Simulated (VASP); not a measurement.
The system is As.

```
As
1.0
     1.78774   -5.38772    0.00000
     1.78774    5.38772    0.00000
     0.00000    0.00000    4.37875
As
4
Cartesian
  1.7877 1.1853 2.4521
  1.7877 -4.2024 4.1160
  1.7877 -1.1853 1.9266
  1.7877 4.2024 0.2627
```

Base run:

* Program: VASP 6.6.1
* Functional: PBEsol
* Potentials or basis: VASP PAW PBE potentials, release 64 (As_d)
* Cutoff: 510 eV
* k mesh: 8 × 8 × 6
* Occupations: fermi-dirac, width 0.05 eV
* Spin: no spin polarisation

Its results: band gap on the k mesh zero (bands 30 and 31 overlap by 0.11 eV); pressure 4.7 GPa; largest force 0.538 eV/Å.

Question: The run is repeated on the same cell with these changes: functional from PBEsol to LDA; potentials or basis from VASP PAW PBE potentials, release 64 (As_d) to VASP PAW LDA potentials, release 64 (As_d). What comes out?

Answer: Band gap on the k mesh zero (bands 30 and 31 overlap by 0.09 eV); pressure 3.2 GPa; largest force 0.441 eV/Å.

Caveats: the cell stands under pressure; the PAW data sets were made with another functional, which shifts forces and pressure a little (at least some runs).

Wall time of the runs with 4 atoms in the input: PBEsol single point, 2.4 min on one MPI rank of Intel Xeon Platinum 8488C (Sapphire Rapids); LDA single point, 2.4 min on one MPI rank of Intel Xeon 6975P-C (Granite Rapids). The times give a sense of scale, and aren't a controlled comparison. The hosts were shared, so the times are rough.
